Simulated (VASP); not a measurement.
# Ga (C2/c) in VASP: notebook

The runs below take Ga through single point, with BLYP.

Everything below comes from runs of VASP 6.6.1. Logs are shortened: lines on timing, memory, paths and dates and some standing lists are left out, and cuts for length are marked.

## 1. The cell of the first run

Symmetry: C2/c, No. 15, monoclinic system. The conventional cell has a = 2.895 Å, b = 8.366 Å, c = 3.617 Å, α = 90.00°, β = 90.18°, γ = 90.00°. Ga (site symmetry 2) has 10 Ga at 2.86 to 3.62 Å within 3.8 Å.

## 2. Single point, BLYP (21.90 Å³/atom)

Contents of INCAR:

```
SYSTEM = Ga
PREC = Accurate ; ENCUT = 500
EDIFF = 1E-6 ; ISMEAR = -1
SIGMA = 0.1 ; LREAL = .False.
LASPH = .True. ; NELM = 120
ALGO = Normal ; ISIF = 2
LWAVE = .False. ; LCHARG = .False.
GGA = B5 ; ALDAX = 1.0
AGGAX = 1.0 ; AGGAC = 1.0
ALDAC = 0.0 ; NBANDS = 20
GGA_COMPAT = .False.
```

Contents of KPOINTS:

```
Automatic mesh
0
Gamma
  13 13 10
  0 0 0
```

Contents of POSCAR:

```
Ga
1.0
    1.4470974980     -4.1827966452      0.0227837405
    1.4470974980      4.1827966452      0.0227837405
   -0.0680356761      0.0000000000      3.6166481898
Ga
2
Direct
    0.8674099441      0.1325900559      0.2500000000
    0.1325900559      0.8674099441      0.7500000000
```

Potentials or basis: VASP PAW PBE potentials, release 64 (Ga_d).

Command:

```sh
cat potpaw_PBE.64/Ga_d/POTCAR > POTCAR
mpirun -np 1 vasp_std > vasp.out
```

OUTCAR:

```text
SYSTEM = Ga
   PREC = Accurate
   ENCUT = 500
   EDIFF = 1E-6
   ISMEAR = -1
   LREAL = .False.
   LASPH = .True.
   NELM = 120
   ISIF = 2
   GGA = B5

 ion  position               nearest neighbor table
   1  0.867  0.133  0.250-   2 2.86   2 2.86
   2  0.133  0.867  0.750-   1 2.86   1 2.86

  LATTYP: Found a base centered monoclinic cell.
 ALAT       =     2.8945536910
 B/A-ratio  =     2.8901150863
 C/A-ratio  =     1.2496876742
 COS(beta)  =    -0.0030664406

  Lattice vectors:

 A1 = (   1.4470974980,  -4.1827966452,   0.0227837405)
 A2 = (   1.4470974980,   4.1827966452,   0.0227837405)
 A3 = (  -0.0680356761,   0.0000000000,   3.6166481898)

Analysis of symmetry for initial positions (statically):
=====================================================================
 Subroutine PRICEL returns:
 Original cell was already a primitive cell.

 Routine SETGRP: Setting up the symmetry group for a
 base centered monoclinic supercell.

 Subroutine GETGRP returns: Found  4 space group operations
 (whereof  2 operations were pure point group operations)
 out of a pool of  4 trial point group operations.

The static configuration has the point symmetry S_2 .
 The point group associated with its full space group is C_2h.

Analysis of symmetry for dynamics (positions and initial velocities):
=====================================================================
 Subroutine PRICEL returns:
 Original cell was already a primitive cell.

 Routine SETGRP: Setting up the symmetry group for a
 base centered monoclinic supercell.

 Subroutine GETGRP returns: Found  4 space group operations
 (whereof  2 operations were pure point group operations)
 out of a pool of  4 trial point group operations.

The dynamic configuration has the point symmetry S_2 .
 The point group associated with its full space group is C_2h.

 Subroutine INISYM returns: Found  4 space group operations
 (whereof  2 operations are pure point group operations),
 and found     1 'primitive' translations

----------------------------------------------------------------------------------------

                                     Primitive cell

  volume of cell :      43.7955

  direct lattice vectors                    reciprocal lattice vectors
     1.447097498 -4.182796645  0.022783740     0.345416915 -0.119537248  0.006497915
     1.447097498  4.182796645  0.022783740     0.345416915  0.119537248  0.006497915
    -0.068035676  0.000000000  3.616648190    -0.004352035  0.000000000  0.276417239

  length of vectors
     4.426104161  4.426104161  3.617288070     0.365573825  0.365573825  0.276451497

  position of ions in fractional coordinates (direct lattice)
     0.867409944  0.132590056  0.250000000
     0.132590056  0.867409944  0.750000000

  ion indices of the primitive-cell ions
   primitive index   ion index
                 1           1
                 2           2

----------------------------------------------------------------------------------------

 KPOINTS: Automatic mesh

Automatic generation of k-mesh.
 Grid dimensions read from file:
 generate k-points for:   13   13   10

 Generating k-lattice:

  Cartesian coordinates                     Fractional coordinates (reciprocal lattice)
     0.026570532 -0.009195173  0.000499840     0.076923077 -0.000000000  0.000000000
     0.026570532  0.009195173  0.000499840    -0.000000000  0.076923077  0.000000000
    -0.000435203  0.000000000  0.027641724     0.000000000  0.000000000  0.100000000

  Length of vectors
     0.028121063  0.028121063  0.027645150

  Shift w.r.t. Gamma in fractional coordinates (k-lattice)
     0.000000000  0.000000000  0.000000000

 Subroutine IBZKPT returns following result:
 ===========================================

 Found    462 irreducible k-points:

 Following reciprocal coordinates:
            Coordinates               Weight
  0.000000  0.000000  0.000000      1.000000
  0.076923 -0.000000  0.000000      4.000000
  0.153846 -0.000000  0.000000      4.000000
  0.230769  0.000000  0.000000      4.000000
  0.307692 -0.000000  0.000000      4.000000
  0.384615  0.000000  0.000000      4.000000
[... 16 lines left out ...]
  0.384615  0.153846  0.000000      4.000000
  0.461538  0.153846  0.000000      4.000000
 [... further k-points ...]
   k-points           NKPTS =    462   k-points in BZ     NKDIM =    462   number of bands    NBANDS=     20
   number of dos      NEDOS =    301   number of ions     NIONS =      2
   total plane-waves  NPLWV =  28672
   dimension x,y,z NGX =    32 NGY =   32 NGZ =   28
   dimension x,y,z NGXF=    64 NGYF=   64 NGZF=   56
   ions per type =               2
   NGX,Y,Z   is equivalent  to a cutoff of  12.02, 12.02, 12.87 a.u.
   NGXF,Y,Z  is equivalent  to a cutoff of  24.04, 24.04, 25.74 a.u.
 SYSTEM =  Ga
   PREC   = accura    normal or accurate (medium, high low for compatibility)
   ISTART =      0    job   : 0-new  1-cont  2-samecut
   ICHARG =      2    charge: 1-file 2-atom 10-const
   ISPIN  =      1    spin polarized calculation?
   LNONCOLLINEAR =      F non collinear calculations
   LSORBIT =      F    spin-orbit coupling
   LASPH  =      T    aspherical Exc in radial PAW
   ENCUT  =  500.0 eV  36.75 Ry    6.06 a.u.   8.07  8.07  6.60*2*pi/ulx,y,z
   NELM   =    120;   NELMIN=  2; NELMDL= -5     # of ELM steps
   EDIFF  = 0.1E-05   stopping-criterion for ELM
   LREAL  =      F    real-space projection
   EDIFFG = 0.1E-04   stopping-criterion for IOM
   NSW    =      0    number of steps for IOM
   IBRION =     -1    ionic relax: 0-MD 1-quasi-New 2-CG
   NFREE  =      0    steps in history (QN), initial steepest desc. (CG)
   ISIF   =      2    stress and relaxation
   ISYM   =      2    0-nonsym 1-usesym 2-fastsym
   POTIM  = 0.5000    time-step for ionic-motion
   TEBEG  =    0.0;   TEEND  =   0.0 temperature during run
   PSTRESS=    0.0 pullay stress
   NELECT =      26.0000    total number of electrons
   NUPDOWN=      -1.0000    fix difference up-down
   EMIN   =  10.00;   EMAX   =-10.00  energy-range for DOS
   EFERMI =   0.00;   METHOD = LEGACY
   ISMEAR =    -1;   SIGMA  =   0.10  broadening in eV -4-tet -1-fermi 0-gaus
   EFERMI_NEDOS =   21; number of points for ismear=-14 and -15
   IALGO  =     38    algorithm
   IMIX   =      4    mixing-type and parameters
     AMIX     =   0.40;   BMIX     =  1.00
     AMIX_MAG =   1.60;   BMIX_MAG =  1.00
  volume/ion in A,a.u.               =      21.90       147.77
  Fermi-wavevector in a.u.,A,eV,Ry     =   1.375908  2.600090 25.757509  1.893124
  Thomas-Fermi vector in A             =   2.501201
   LORBIT       =      0    0 simple, 1 ext, 2 COOP (PROOUT), +10 PAW based schemes
   GGA     = B5    functional components
   LHFCALC =     F    Hartree Fock is set to
   AEXX    =    0.0000 exact exchange contribution
   IVDW    =     0    specifies the selected vdW correction
   LEPSILON=     F    determine dielectric tensor
   LRPA    =     F    only Hartree local field effects (RPA)
 non-spin polarized calculation
  energy-cutoff  :      500.00
  volume of cell :       43.80
 maximum number of plane-waves:      1131
   NGX = 17   NGY = 17   NGZ = 13

 number of electron      25.9999986 magnetization

 Free energy of the ion-electron system (eV)
  ---------------------------------------------------
  ext. energy  EPLUGINS =         0.00000000
  ---------------------------------------------------
  free energy    TOTEN  =        -4.31488392 eV

  energy without entropy =       -4.28415760  energy(sigma->0) =       -4.29952076

 E-fermi :   4.6482     XC(G=0):  -9.6680

 val. band max:        4.6403898519   @ k =  -0.3077  -0.4615   0.3000
 cond. band min:       4.6541656207   @ k =   0.4615   0.3846   0.2000
 fundamental gap:      0.0137757688
 Fermi energy:         4.6481922765

 k-point     1 :       0.0000    0.0000    0.0000
  band No.  band energies     occupation
      1     -10.4118      2.00000
      2     -10.3898      2.00000
      3     -10.3746      2.00000
      4     -10.3487      2.00000
      5     -10.1745      2.00000
      6     -10.1668      2.00000
[... 12 lines left out ...]
     19      14.0789      0.00000
     20      16.8625      0.00000

 k-point     2 :       0.0769   -0.0000    0.0000
  band No.  band energies     occupation
      1     -10.4085      2.00000
      2     -10.3810      2.00000
      3     -10.3620      2.00000
      4     -10.3368      2.00000
      5     -10.1821      2.00000
      6     -10.1734      2.00000
[... 12 lines left out ...]
     19      13.9807      0.00000
     20      17.0784      0.00000

 k-point     3 :       0.1538   -0.0000    0.0000
  band No.  band energies     occupation
      1     -10.3995      2.00000
      2     -10.3608      2.00000
      3     -10.3338      2.00000
      4     -10.2952      2.00000
      5     -10.2033      2.00000
      6     -10.1923      2.00000
[... 12 lines left out ...]
     19      14.0755      0.00000
     20      17.6692      0.00000

 k-point     4 :       0.2308    0.0000    0.0000
  band No.  band energies     occupation
      1     -10.3875      2.00000
      2     -10.3414      2.00000
      3     -10.2948      2.00000
      4     -10.2508      2.00000
      5     -10.2340      2.00000
      6     -10.2010      2.00000
[... 12 lines left out ...]
     19      14.1587      0.00000
     20      18.4116      0.00000

 k-point     5 :       0.3077   -0.0000    0.0000
  band No.  band energies     occupation
      1     -10.3759      2.00000
      2     -10.3263      2.00000
      3     -10.2713      2.00000
      4     -10.2674      2.00000
      5     -10.2589      2.00000
      6     -10.1969      2.00000
[... 12 lines left out ...]
     19      14.1869      0.00000
     20      16.8569      0.00000
[... 353 lines left out ...]
      6     -10.2296      2.00000
[... 12 lines left out ...]
     19      14.6186      0.00000
     20      16.1973      0.00000

 k-point    22 :       0.3077    0.1538    0.0000
  band No.  band energies     occupation
      1     -10.3774      2.00000
      2     -10.3275      2.00000
      3     -10.2980      2.00000
      4     -10.2853      2.00000
      5     -10.2417      2.00000
      6     -10.2270      2.00000
[... 12 lines left out ...]
     19      13.5694      0.00000
     20      15.0642      0.00000

 k-point    23 :       0.3846    0.1538    0.0000
  band No.  band energies     occupation
      1     -10.3686      2.00000
      2     -10.3337      2.00000
      3     -10.2946      2.00000
      4     -10.2856      2.00000
      5     -10.2390      2.00000
      6     -10.2159      2.00000
[... 12 lines left out ...]
     19      14.1817      0.00000
     20      14.9295      0.00000

 k-point    24 :       0.4615    0.1538    0.0000
  band No.  band energies     occupation
      1     -10.3566      2.00000
      2     -10.3271      2.00000
      3     -10.2940      2.00000
      4     -10.2769      2.00000
      5     -10.2383      2.00000
      6     -10.2015      2.00000
[... 12 lines left out ...]
     19      13.8204      0.00000
     20      15.5395      0.00000

 [... further k-points ...]

------------------------ aborting loop because EDIFF is reached ----------------------------------------

  FORCE on cell =-STRESS in cart. coord.  units (eV):
  Direction    XX          YY          ZZ          XY          YZ          ZX
  --------------------------------------------------------------------------------------
  -------------------------------------------------------------------------------------
  Total        0.0407603     -0.0455416     -0.0616813      0.0000000      0.0000000      0.0046214
  in kB        1.4911394     -1.6660545     -2.2564953      0.0000000      0.0000000      0.1690642
  external PRESSURE =      -0.8104701 kB  Pullay stress =       0.0000000 kB

 VOLUME and BASIS-vectors are now :
 -----------------------------------------------------------------------------
  energy-cutoff  :      500.00
  volume of cell :       43.80
      direct lattice vectors                 reciprocal lattice vectors
     1.447097498 -4.182796645  0.022783740     0.345416915 -0.119537248  0.006497915
     1.447097498  4.182796645  0.022783740     0.345416915  0.119537248  0.006497915
    -0.068035676  0.000000000  3.616648190    -0.004352035  0.000000000  0.276417239

 POSITION                                       TOTAL-FORCE (eV/Angst)
 -----------------------------------------------------------------------------------
      1.43009     -3.07360      0.92695        -0.000000      0.029325      0.000000
      1.39607      3.07360      2.73527         0.000000     -0.029325     -0.000000
 -----------------------------------------------------------------------------------
    total drift:                                0.000000      0.000000     -0.000000

  FREE ENERGIE OF THE ION-ELECTRON SYSTEM (eV)
  ---------------------------------------------------
  free  energy   TOTEN  =        -4.3148839211 eV

  energy  without entropy=       -4.2841575962  energy(sigma->0) =       -4.29952076
```

It took 8.1 min on 1 thread of Oxide Virtual Turin-like, shared host; peak memory 0.37 GiB.

What came out:

```yaml
Free_energy: -4.3149 eV
Pressure: -0.1 GPa
Largest_force: 0.029 eV/Å
Band_gap_on_the_k_mesh: zero (bands 13 and 14 overlap by 6.73 eV)
```

Forces in eV/Å, atoms in the order of the input:
```
Ga   0.000  0.029  0.000
Ga   0.000 -0.029  0.000
```

Levels at points of the mesh, in eV from the Fermi level:
```tsv
k point	band 11	band 12	band 13	band 14	band 15	band 16
(0.00, 0.00, 0.00)	-10.06	-2.20	-1.37	0.97	5.16	8.50
(0.00, 0.00, 0.50)	-7.26	-7.26	1.70	1.70	2.35	2.35
```

Caveat: the PAW data sets were made with another functional, which shifts forces and pressure a little.

## 3. Single point, BLYP (22.77 Å³/atom)

This run uses another cell than the first one, of 22.77 Å³/atom.

Contents of INCAR:

```
  PREC = Accurate
  ENCUT = 500
  EDIFF = 1E-6
  ISMEAR = -1
  SIGMA = 0.1
  LREAL = F
  LASPH = T
  NELM = 120
  ALGO = Normal
  ISIF = 2
  LWAVE = F
  LCHARG = F
  GGA = B5
  ALDAX = 1.0
  AGGAX = 1.0
  AGGAC = 1.0
  ALDAC = 0.0
  NBANDS = 20
  GGA_COMPAT = F
```

Contents of KPOINTS:

```
regular mesh
0
Gamma
  13 13 10
```

Contents of POSCAR:

```
Ga
1.0
    1.4661404383     -4.2378397554      0.0230835610
    1.4661404383      4.2378397554      0.0230835610
   -0.0689309850      0.0000000000      3.6642411238
Ga
2
Direct
    0.8674099441      0.1325900559      0.2500000000
    0.1325900559      0.8674099441      0.7500000000
```

Potentials or basis: VASP PAW PBE potentials, release 64 (Ga_d).

Command:

```sh
cat potpaw_PBE.64/Ga_d/POTCAR > POTCAR
mpirun -np 1 vasp_std > vasp.out
```

Wall time 11 min (1 thread of Oxide Virtual Turin-like, shared host); peak memory 0.39 GiB.

It converged, with:

- Free energy: -4.3084 eV
- Pressure: -1.1 GPa
- Largest force: 0.021 eV/Å
- Band gap on the k mesh: zero (bands 13 and 14 overlap by 6.48 eV)

Forces in eV/Å, atoms in the order of the input:
```
Ga   0.000  0.021  0.000
Ga   0.000 -0.021  0.000
```

Stress tensor (GPa, compression positive):
```
-0.97  0.00  0.01
 0.00 -1.12  0.00
 0.01  0.00 -1.17
```

Levels at points of the mesh, in eV from the Fermi level:
```
           k point  band 11  band 12  band 13  band 14  band 15  band 16
(0.00, 0.00, 0.00)    -9.81    -2.33    -1.28     0.98     5.13     8.22
(0.00, 0.00, 0.50)    -7.11    -7.11     1.68     1.68     2.27     2.27
```

Caveat: the PAW data sets were made with another functional, which shifts forces and pressure a little.
